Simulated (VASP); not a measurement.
Crystal: Si3B2C2.

```
Si B C
1.0
     3.80601    0.00000    0.00000
    -1.90300    3.29610    0.00000
     0.00000    0.00000    7.50906
Si B C
3 2 2
Direct
  0.33333 0.66667 0.22126
  0.33333 0.66667 0.77874
  0.00000 0.00000 0.50000
  0.33333 0.66667 0.00000
  0.33333 0.66667 0.50000
  0.00000 0.00000 0.00000
  0.66667 0.33333 0.00000
```

The cell was generated, and may not be a known phase.

| Quantity | Value |
| --- | --- |
| Program | VASP 6.6.1 |
| Task | relaxation of cell and atoms |
| Functional | PBE |
| Potentials or basis | VASP PAW PBE potentials, release 64 (Si, B, C) |
| Cutoff | 600 eV |
| k mesh | 5 × 5 × 2 |
| Occupations | gaussian, width 0.2 eV |
| Spin | no spin polarisation |

At the start: pressure 1.7 GPa; volume 13.46 Å³/atom.

Question: How do energy, volume and symmetry change on relaxing?

Answer: Over 10 steps the energy falls by 593.0 meV/atom and the volume is 11.78 Å³/atom (-12.4 %); space group P-6m2 (No. 187, to 0.1 Å) before and after.

The path:
| step | energy change (eV) | largest force (eV/Å) | pressure (GPa) | volume (Å³) |
| --- | --- | --- | --- | --- |
| 1 | 0.0000 | 8.0582 | 1.66 | 94.20 |
| 2 | -2.6609 | 2.0675 | -10.12 | 94.64 |
| 3 | -2.6694 | 2.1012 | -10.08 | 94.61 |
| 4 | -4.1185 | 0.5288 | 0.23 | 83.16 |
| 5 | -4.1233 | 0.4745 | 1.20 | 82.62 |
| 6 | -4.1230 | 0.4484 | 1.64 | 82.38 |
| 7 | -4.1415 | 0.1453 | -0.35 | 83.72 |
| 8 | -4.1416 | 0.1203 | -0.52 | 83.84 |
| 9 | -4.1450 | 0.0961 | -0.31 | 83.50 |
| 10 | -4.1507 | 0.0114 | 0.31 | 82.48 |

Final structure:
```xyz
7
Lattice="3.2328 0.0000 0.0000 -1.6164 2.7997 0.0000 0.0000 0.0000 9.1126" Properties=species:S:1:pos:R:3 pbc="T T T"
Si    0.0000    1.8665    2.3963
Si    0.0000    1.8665    6.7163
Si    0.0000    0.0000    4.5563
B     0.0000    1.8665    0.0000
B     0.0000    1.8665    4.5563
C     3.2328    0.0000    0.0000
C     1.6164    0.9332    0.0000
```

Caveat: the k points lie up to 0.45 Å⁻¹ apart in the final cell, too coarse for converged energies and pressures of a metal; a cell axis changed by over 15 % at a fixed basis, so the end point is rough.

Timing: the PBE cell relaxation behind this (7 atoms in its input) took 3.4 min of wall time on one MPI rank of Intel Xeon (Emerald Rapids). The command was `mpirun -np 1 vasp_std > vasp.out`. The host was shared with other jobs, which can slow a run.
